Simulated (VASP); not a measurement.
Runs of VASP 6.6.1 on Al. The structure is that of space group P6_3/mmc (No. 194), or close to it. The cells are those of the table. This isn't the form of Al at room conditions, which is fcc.

| cell | smearing | gap on the mesh (eV) | pressure (GPa) |
| --- | --- | --- | --- |
| a = 2.708, b = 2.708, c = 4.637 Å, angles 90.0, 90.0, 120.0°, 2 atoms | gaussian 0.15 eV | none | 10.6 |
| a = 2.708, b = 2.708, c = 4.405 Å, angles 90.0, 90.0, 120.0°, 2 atoms | gaussian 0.15 eV | none | 17.1 |
| a = 2.921, b = 2.921, c = 4.521 Å, angles 90.0, 90.0, 120.0°, 2 atoms | tetrahedron | none | (a) |
| a = 2.850, b = 2.850, c = 4.869 Å, angles 90.0, 90.0, 120.0°, 2 atoms | gaussian 0.15 eV | none | -3.3 |

Alike in all rows: task single point; level PBEsol; potentials or basis VASP PAW PBE potentials, release 64 (Al); no spin polarisation; k mesh 24 × 24 × 14; cutoff (eV) 500.

Question: Estimate the missing entries.

Answer: (a) -1.6.

Caveats: the PAW data sets were made with another functional, which shifts forces and pressure a little; the cell stands under pressure (at least some runs); tetrahedron occupations give inexact forces and stress in metals (at least some runs); the cell stands under tension (at least some runs).

A gap of «none» marks levels without a gap at the run's occupations.

Run times: 4 timed runs behind this (PBEsol single point; inputs of 2 atoms) took 92 s to 2.2 min of wall time each, on one MPI rank of Intel Xeon 8259CL. Launch command: `mpirun -np 1 vasp_std > vasp.out`. The hosts were shared with other jobs.
